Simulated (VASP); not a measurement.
Set up this calculation in VASP 6.6.1, as the native input.

```
Task                   : electric field gradients
Functional             : LDA
Potentials or basis    : VASP PAW LDA potentials, release 64 (Ti_sv, Pd)
Cutoff                 : 400 eV
k mesh                 : 11 × 11 × 11
Occupations            : fermi-dirac, width 0.05 eV
Spin                   : no spin polarisation
Dipole correction      : no
Further INCAR settings : ALGO = Normal; EDIFF = 1e-08; NBANDS = 29
```

The structure of TiPd3 lies in POSCAR:

```
TiPd3
1.0
    3.8326911231      0.0000000000      0.0000000000
    0.0000000000      3.8326911231      0.0000000000
    0.0000000000      0.0000000000      3.8326911231
Ti Pd
1 3
Direct
    0.0000000000      0.0000000000      0.0000000000
    0.0000000000      0.5000000000      0.5000000000
    0.5000000000      0.0000000000      0.5000000000
    0.5000000000      0.5000000000      0.0000000000
```

The input as run:

INCAR

```
SYSTEM = TiPd3
PREC = Accurate
ENCUT = 400
EDIFF = 1E-8
ISMEAR = -1
SIGMA = 0.05
LREAL = .False.
LASPH = .True.
NELM = 120
ALGO = Normal
ISIF = 2
LWAVE = .False.
LCHARG = .False.
GGA = CA
LEFG = .True.
NBANDS = 29
GGA_COMPAT = .False.
```

KPOINTS

```
Automatic mesh
0
Gamma
  11 11 11
  0 0 0
```

Potentials or basis: VASP PAW LDA potentials, release 64 (Ti_sv, Pd).

Command:

```sh
$ cat potpaw_LDA.64/Ti_sv/POTCAR potpaw_LDA.64/Pd/POTCAR > POTCAR
$ mpirun -np 1 vasp_std > vasp.out
```

Results of the run:

- Pressure: -0.1 GPa
- Band gap on the k mesh: zero (bands 21 and 22 overlap by 1.31 eV)
- Largest electric field gradient by atom: Ti -0.0; Pd -61.7 V/Å²

Caveat: without QUAD_EFG the Cq values of the log hold for a quadrupole moment of 1 mb, not for the nuclei.

It took 66 s on 1 thread of Intel(R) Xeon(R) Platinum 8488C (Sapphire Rapids), on a shared host, peak memory 0.17 GiB.
